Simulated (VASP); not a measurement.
Here is a VASP 6.6.1 calculation.

File INCAR:

```
SYSTEM = SiGe3O8
ALGO = Normal ; EDIFF = 1E-6
EDIFFG = -0.01 ; ENCUT = 600
GGA = PE ; IBRION = 2
ISIF = 3 ; ISMEAR = 0
KPAR = 4 ; LASPH = .True.
LCHARG = .False. ; LREAL = .False.
LWAVE = .False. ; NELM = 100
NSW = 100 ; PREC = Accurate
SIGMA = 0.02
```

Contents of KPOINTS:

```
k-points
0
Gamma
  6 6 6
  0 0 0
```

The input POSCAR:

```
SiGe3O8
1.0
    4.4145729390     -2.8529048569      0.0000000000
    4.4145729390      2.8529048569      0.0000000000
   -0.0158160617      0.0000000000      4.4295790580
Si Ge O
1 3 8
Direct
    0.0000000000      0.0000000000      0.0000000000
    0.5000000000      0.5000000000      0.0000000000
    0.5000000000      0.0000000000      0.5000000000
    0.0000000000      0.5000000000      0.5000000000
    0.8478531359      0.8478531359      0.7068110611
    0.3509396863      0.3509396863      0.6852302753
    0.6490603137      0.6490603137      0.3147697247
    0.1521468641      0.1521468641      0.2931889389
    0.3317000822      0.8572262367      0.8123234067
    0.8572262367      0.3317000822      0.8123234067
    0.6682999178      0.1427737633      0.1876765933
    0.1427737633      0.6682999178      0.1876765933
```

Potentials or basis: VASP PAW PBE potentials, release 64 (Si, Ge_d, O).

Command:

```console
$ cat potpaw_PBE.64/Si/POTCAR potpaw_PBE.64/Ge_d/POTCAR potpaw_PBE.64/O/POTCAR > POTCAR
$ mpirun -np 4 vasp_std > vasp.out
```

Q: What does it give for the space group after relaxing (to 0.1 Å)?

A: C2/m (No. 12).

Q: Estimate the band gap on the k mesh.

A: 1.90 eV.

The path:
```
step  energy change (eV)  largest force (eV/Å)  pressure (GPa)  volume (Å³)
   1              0.0000                0.0210           -0.15       111.58
   2             -0.0003                0.0111            0.08       111.43
   3             -0.0003                0.0090            0.17       111.40
   4             -0.0002                0.0174           -0.18       111.49
   5             -0.0003                0.0056            0.06       111.43
```

Time and hardware: the PBE cell relaxation behind this (12 atoms in its input) took 8.2 min of wall time on 4 MPI ranks of virtual AMD Turin. The host was shared with other jobs, which can slow a run.
